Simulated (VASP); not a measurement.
Input of a VASP 6.6.1 run:

Contents of INCAR:

```
SYSTEM = CsTa
  PREC = Accurate
  ENCUT = 600
  EDIFF = 1E-7
  ISMEAR = 0
  SIGMA = 0.1
  LREAL = .FALSE.
  LASPH = .TRUE.
  NELM = 100
  ALGO = Fast
  ISIF = 3
  LWAVE = .FALSE.
  LCHARG = .FALSE.
  GGA = PE
  IBRION = 2
  NSW = 100
  EDIFFG = -0.01
```

Contents of KPOINTS:

```
Automatic mesh
0
G
  16 16 12
  0 0 0
```

The input POSCAR:

```
CsTa
1.0
    3.6745884375      0.0000000000      0.0000000000
    0.0000000000      3.6745884375      0.0000000000
    0.0000000000      0.0000000000      4.8163355592
Cs Ta
1 1
Direct
    0.5000000000      0.5000000000      0.5000000000
    0.0000000000      0.0000000000      0.0000000000
```

Potentials or basis: VASP PAW PBE potentials, release 64 (Cs_sv, Ta_pv).

The run is started by

```sh
$ cat potpaw_PBE.64/Cs_sv/POTCAR potpaw_PBE.64/Ta_pv/POTCAR > POTCAR
$ mpirun -np 1 vasp_std > vasp.out
```

(1) What does it give for the band gap on the k mesh?

(2) What does it give for the relaxed volume?

(3) What does it give for the relaxed cell?

(4) What does it give for the space group after relaxing (to 0.1 Å)?

Results:

(1) zero (bands 10 and 11 overlap by 0.88 eV).

(2) 31.64 Å³/atom.

(3) a = 3.091 Å, b = 3.091 Å, c = 6.624 Å, α = 90.00°, β = 90.00°, γ = 90.00°.

(4) P4/mmm (No. 123).

Caveat: a cell axis changed by over 15 % at a fixed basis, so the end point is rough; spin-orbit coupling is left out, which moves the levels of the heavy elements.

Timing: the PBE cell relaxation behind this (2 atoms in its input) took 44 min on one MPI rank of virtual AMD Turin. The host was shared, so the time is rough.
